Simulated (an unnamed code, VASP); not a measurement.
# La3Tl in VASP and in the unnamed code

```
La Tl
1.0
     5.06000   -0.02530   -0.02530
    -0.02530    5.06000   -0.02530
    -0.02530   -0.02530    5.06000
La Tl
3 1
Direct
  0.00000 0.50000 0.50000
  0.50000 0.00000 0.50000
  0.50000 0.50000 0.00000
  0.00000 0.00000 0.00000
```

Change from the starting cell: equal xy, yz and zx shear strains of -1 %, PAW files.

Alike in both runs: task electric field gradients; functional LDA; k mesh 8 × 8 × 8; occupations fermi-dirac, width 0.08 eV; no spin polarisation.

|  | VASP | unnamed code |
| --- | --- | --- |
| version | VASP 6.6.1 | unnamed code |
| potentials or method | VASP PAW LDA potentials, release 64 (La, Tl_d) | PAW with the unnamed code's default frozen-core files, scalar-relativistic |
| plane-wave cutoff (eV) | 520 | 420 |
| valence electrons in the cell | 46 | 46 |

The unnamed code gave:

```
pressure (GPa)                                                : -3.6
traceless stress, the component that is largest in VASP (GPa) : 0.19
size of Vzz on the site where it differs most (V/Å²)          : 119.2
```

Which values does VASP return?

Pressure (GPa): -3.6; traceless stress, the component that is largest in VASP (GPa): 0.19; size of Vzz on the site where it differs most (V/Å²): 127.8.

LDA's correlation is that of Perdew and Zunger in VASP and of Perdew and Wang (1992) in the unnamed code.

Spin-orbit coupling is off throughout.

Time and hardware:

|  | VASP | unnamed code |
| --- | --- | --- |
| wall time | not given | 19 s |
| run on | 1 core | 1 thread |
| processor | Intel Xeon Platinum 8488C (Sapphire Rapids) | Arm Neoverse V2 |
| launch command | `mpirun -np 1 vasp_std > vasp.out` | `dft run input.yaml --threads 1 --pin off --max-ram 4096MiB --backend cpu --events-out ev --progress --plain --runs-dir out` |

Each run was timed once on a host shared with other jobs, which can slow it. A time includes anything else that the run computed. The unnamed code was a development build. These times show the scale of the cost.
